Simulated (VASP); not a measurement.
# Lu (Pm-3m) in VASP: single point with PBE

Aim: the single point of Lu with PBE.

All numbers are computed with VASP 6.6.1; they aren't measurements. Logs are shortened: lines on timing, memory, paths and dates and some standing lists are left out, and cuts for length are marked.

**1. The cell of the first run**

The structure is cubic, space group Pm-3m (No. 221). The conventional cell has a = 3.203 Å, b = 3.203 Å, c = 3.203 Å, α = 90.00°, β = 90.00°, γ = 90.00°. Lu (site symmetry m-3m) has 6 Lu at 3.20 Å within 4.2 Å.

This isn't the form of Lu at room conditions, which is hcp.

**2. Single point, PBE, non-collinear spin, zero start, spin-orbit coupling**

INCAR

```
PREC = Accurate
ENCUT = 520
EDIFF = 1E-7
ISMEAR = -1
SIGMA = 0.03
LREAL = False
LASPH = True
NELM = 150
ALGO = Fast
ISIF = 2
LWAVE = False
LCHARG = True
LNONCOLLINEAR = True
MAGMOM = 0 0 0
LORBIT = 11
LSORBIT = True
GGA_COMPAT = False
LORBMOM = True
GGA = PE
LVHAR = True
NBANDS = 36
```

KPOINTS

```
Automatic mesh
0
Gamma
  13 13 13
```

POSCAR

```
Lu
1.0
    3.2028314110      0.0000000000      0.0000000000
    0.0000000000      3.2028314110      0.0000000000
    0.0000000000      0.0000000000      3.2028314110
Lu
1
Direct
    0.0000000000      0.0000000000      0.0000000000
```

Potentials or basis: VASP PAW PBE potentials, release 64 (Lu).

Launch:

```
$ cat potpaw_PBE.64/Lu/POTCAR > POTCAR
$ mpirun -np 1 vasp_ncl > vasp.out
```

OUTCAR:

```text
PREC = Accurate
   ENCUT = 520
   EDIFF = 1E-7
   ISMEAR = -1
   LREAL = False
   LASPH = True
   NELM = 150
   ISIF = 2
   LNONCOLLINEAR = True
   LORBIT = 11
   LSORBIT = True
   GGA = PE

 ion  position               nearest neighbor table
   1  0.000  0.000  0.000-

  LATTYP: Found a simple cubic cell.
 ALAT       =     3.2028314110

  Lattice vectors:

 A1 = (   3.2028314110,   0.0000000000,   0.0000000000)
 A2 = (   0.0000000000,   3.2028314110,   0.0000000000)
 A3 = (   0.0000000000,   0.0000000000,   3.2028314110)

Analysis of symmetry for initial positions (statically):
=====================================================================
 Subroutine PRICEL returns:
 Original cell was already a primitive cell.

 Routine SETGRP: Setting up the symmetry group for a
 simple cubic supercell.

 Subroutine GETGRP returns: Found 48 space group operations
 (whereof 48 operations were pure point group operations)
 out of a pool of 48 trial point group operations.

The static configuration has the point symmetry O_h .

Analysis of symmetry for dynamics (positions and initial velocities):
=====================================================================
 Subroutine PRICEL returns:
 Original cell was already a primitive cell.

 Routine SETGRP: Setting up the symmetry group for a
 simple cubic supercell.

 Subroutine GETGRP returns: Found 48 space group operations
 (whereof 48 operations were pure point group operations)
 out of a pool of 48 trial point group operations.

The dynamic configuration has the point symmetry O_h .

Analysis of structural, dynamic, and magnetic symmetry:
=====================================================================
 Subroutine PRICEL returns:
 Original cell was already a primitive cell.

 Routine SETGRP: Setting up the symmetry group for a
 simple cubic supercell.

 Subroutine GETGRP returns: Found 48 space group operations
 (whereof 48 operations were pure point group operations)
 out of a pool of 48 trial point group operations.

The overall configuration has the point symmetry O_h .

 Subroutine INISYM returns: Found 48 space group operations
 (whereof 48 operations are pure point group operations),
 and found     1 'primitive' translations

----------------------------------------------------------------------------------------

                                     Primitive cell

  volume of cell :      32.8551

  direct lattice vectors                    reciprocal lattice vectors
     3.202831411  0.000000000  0.000000000     0.312223739  0.000000000  0.000000000
     0.000000000  3.202831411  0.000000000     0.000000000  0.312223739  0.000000000
     0.000000000  0.000000000  3.202831411     0.000000000  0.000000000  0.312223739

  length of vectors
     3.202831411  3.202831411  3.202831411     0.312223739  0.312223739  0.312223739

  position of ions in fractional coordinates (direct lattice)
     0.000000000  0.000000000  0.000000000

  ion indices of the primitive-cell ions
   primitive index   ion index
                 1           1

----------------------------------------------------------------------------------------

 KPOINTS: Automatic mesh

Automatic generation of k-mesh.
 Grid dimensions read from file:
 generate k-points for:   13   13   13

 Generating k-lattice:

  Cartesian coordinates                     Fractional coordinates (reciprocal lattice)
     0.024017211  0.000000000  0.000000000     0.076923077  0.000000000  0.000000000
     0.000000000  0.024017211  0.000000000     0.000000000  0.076923077  0.000000000
     0.000000000  0.000000000  0.024017211     0.000000000  0.000000000  0.076923077

  Length of vectors
[... 55 lines left out ...]
   EDIFF  = 0.1E-06   stopping-criterion for ELM
   LREAL  =      F    real-space projection
   EDIFFG = 0.1E-05   stopping-criterion for IOM
   NSW    =      0    number of steps for IOM
   IBRION =     -1    ionic relax: 0-MD 1-quasi-New 2-CG
   NFREE  =      0    steps in history (QN), initial steepest desc. (CG)
   ISIF   =      2    stress and relaxation
   ISYM   =      2    0-nonsym 1-usesym 2-fastsym
   POTIM  = 0.5000    time-step for ionic-motion
   TEBEG  =    0.0;   TEEND  =   0.0 temperature during run
   PSTRESS=    0.0 pullay stress
   NELECT =      25.0000    total number of electrons
   NUPDOWN=      -1.0000    fix difference up-down
   EMIN   =  10.00;   EMAX   =-10.00  energy-range for DOS
   EFERMI =   0.00;   METHOD = LEGACY
   ISMEAR =    -1;   SIGMA  =   0.03  broadening in eV -4-tet -1-fermi 0-gaus
   EFERMI_NEDOS =   21; number of points for ismear=-14 and -15
   IALGO  =     68    algorithm
   IMIX   =      4    mixing-type and parameters
     AMIX     =   0.40;   BMIX     =  1.00
     AMIX_MAG =   1.60;   BMIX_MAG =  1.00
  volume/ion in A,a.u.               =      32.86       221.72
  Fermi-wavevector in a.u.,A,eV,Ry     =   1.494585  2.824357 30.392500  2.233786
  Thomas-Fermi vector in A             =   2.606839
   LORBIT       =     11    0 simple, 1 ext, 2 COOP (PROOUT), +10 PAW based schemes
   GGA     = PE    functional components
   LHFCALC =     F    Hartree Fock is set to
   AEXX    =    0.0000 exact exchange contribution
   IVDW    =     0    specifies the selected vdW correction
   LEPSILON=     F    determine dielectric tensor
   LRPA    =     F    only Hartree local field effects (RPA)
 RMM-DIIS sequential band-by-band and
  energy-cutoff  :      520.00
  volume of cell :       32.86
 maximum number of plane-waves:      1812
 NGX is ok and might be reduce to    24
   NGX = 11   NGY = 11   NGZ = 11

 number of electron      25.0000005 magnetization       0.0000000      0.0000000      0.0000000

 number of electron      25.0000005 magnetization      -0.0000000     -0.0000000     -0.0000000

 number of electron      25.0000005 magnetization       0.0000000      0.0000000     -0.0000000

 number of electron      25.0000005 magnetization      -0.0000000      0.0000000     -0.0000000

 Free energy of the ion-electron system (eV)
  ---------------------------------------------------
  ext. energy  EPLUGINS =         0.00000000
  ---------------------------------------------------
  free energy    TOTEN  =        -4.39342886 eV

  energy without entropy =       -4.38671099  energy(sigma->0) =       -4.39006992

 E-fermi :   1.7319     XC(G=0): -10.0568

 val. band max:        1.7306929206   @ k =   0.3846   0.0769   0.0000
 cond. band min:       1.7608731389   @ k =   0.3846   0.0000   0.0000
 fundamental gap:      0.0301802183
 Fermi energy:         1.7318741871

 k-point     1 :       0.0000    0.0000    0.0000
  band No.  band energies     occupation
      1     -55.0274      1.00000
      2     -55.0274      1.00000
      3     -29.7591      1.00000
      4     -29.7591      1.00000
      5     -23.4257      1.00000
      6     -23.4257      1.00000
[... 925 lines left out ...]
     35       9.9010      0.00000
     36       9.9124      0.00000

 [... further k-points ...]

------------------------ aborting loop because EDIFF is reached ----------------------------------------

  FORCE on cell =-STRESS in cart. coord.  units (eV):
  Direction    XX          YY          ZZ          XY          YZ          ZX
  --------------------------------------------------------------------------------------
  -------------------------------------------------------------------------------------
  Total       -0.0375528     -0.0375528     -0.0375528      0.0000000      0.0000000      0.0000000
  in kB       -1.8312638     -1.8312638     -1.8312638      0.0000000      0.0000000      0.0000000
  external PRESSURE =      -1.8312638 kB  Pullay stress =       0.0000000 kB

 VOLUME and BASIS-vectors are now :
 -----------------------------------------------------------------------------
  energy-cutoff  :      520.00
  volume of cell :       32.86
      direct lattice vectors                 reciprocal lattice vectors
     3.202831411  0.000000000  0.000000000     0.312223739  0.000000000  0.000000000
     0.000000000  3.202831411  0.000000000     0.000000000  0.312223739  0.000000000
     0.000000000  0.000000000  3.202831411     0.000000000  0.000000000  0.312223739

 POSITION                                       TOTAL-FORCE (eV/Angst)
 -----------------------------------------------------------------------------------
      0.00000      0.00000      0.00000         0.000000      0.000000      0.000000
 -----------------------------------------------------------------------------------
    total drift:                                0.000000     -0.000000     -0.000000

  FREE ENERGIE OF THE ION-ELECTRON SYSTEM (eV)
  ---------------------------------------------------
  free  energy   TOTEN  =        -4.3934288557 eV

  energy  without entropy=       -4.3867109862  energy(sigma->0) =       -4.39006992

 orbital moment (x)

 # of ion     p       d       f       tot
 ------------------------------------------------
  1         0.000   0.000  -0.000  -0.000
 ------------------------------------------------
            0.000   0.000  -0.000  -0.000

 orbital moment (y)

 # of ion     p       d       f       tot
 ------------------------------------------------
  1         0.000   0.000  -0.000  -0.000
 ------------------------------------------------
            0.000   0.000  -0.000  -0.000

 orbital moment (z)

 # of ion     p       d       f       tot
 ------------------------------------------------
  1         0.000  -0.000   0.000  -0.000
 ------------------------------------------------
            0.000  -0.000   0.000  -0.000

 Spin-Orbit-Coupling matrix elements

 Ion:    1  E_soc:     -1.4393129
 l=   1
     0.0000000    -0.2307904    -0.2307904
    -0.2307904     0.0000000    -0.2307904
    -0.2307904    -0.2307904     0.0000000
 l=   2
     0.0000000    -0.0010433     0.0000000    -0.0010433    -0.0022914
    -0.0010433     0.0000000    -0.0017186    -0.0010433    -0.0005729
     0.0000000    -0.0017186     0.0000000    -0.0017186     0.0000000
    -0.0010433    -0.0010433    -0.0017186     0.0000000    -0.0005729
    -0.0022914    -0.0005729     0.0000000    -0.0005729     0.0000000
 l=   3
     0.0000000    -0.0005717     0.0000000     0.0000000     0.0000000    -0.0006263    -0.0038288
    -0.0005717     0.0000000    -0.0009529     0.0000000    -0.0009529    -0.0015246    -0.0005717
     0.0000000    -0.0009529     0.0000000    -0.0025565    -0.0004070    -0.0010530     0.0000000
     0.0000000     0.0000000    -0.0025565     0.0000000    -0.0025565     0.0000000     0.0000000
     0.0000000    -0.0009529    -0.0004070    -0.0025565     0.0000000    -0.0010530     0.0000000
    -0.0006263    -0.0015246    -0.0010530     0.0000000    -0.0010530     0.0000000    -0.0006263
    -0.0038288    -0.0005717     0.0000000     0.0000000     0.0000000    -0.0006263     0.0000000

 total charge

# of ion       s       p       d       f       tot
--------------------------------------------------
    1        2.400   6.027   0.781  13.954  23.162

 magnetization (x)

# of ion       s       p       d       f       tot
--------------------------------------------------
    1        0.000   0.000   0.000   0.000   0.000

 magnetization (y)

# of ion       s       p       d       f       tot
--------------------------------------------------
    1        0.000   0.000  -0.000   0.000  -0.000

 magnetization (z)

# of ion       s       p       d       f       tot
--------------------------------------------------
    1       -0.000   0.000   0.000   0.000  -0.000
```

Wall time 8.9 min (1 thread of AMD EPYC 9R45 (Zen 5), shared host); peak memory 0.28 GiB.

Results:

| Item | Value |
| --- | --- |
| Free energy | -4.3934 eV |
| Pressure | -0.2 GPa |
| Net moment | 0.00 μB per cell |
| Valence electrons inside the program's atomic spheres | Lu 23.16 |

Moments on the atoms (μB; x, y, z):
```
Lu  0.00 0.00 0.00
```
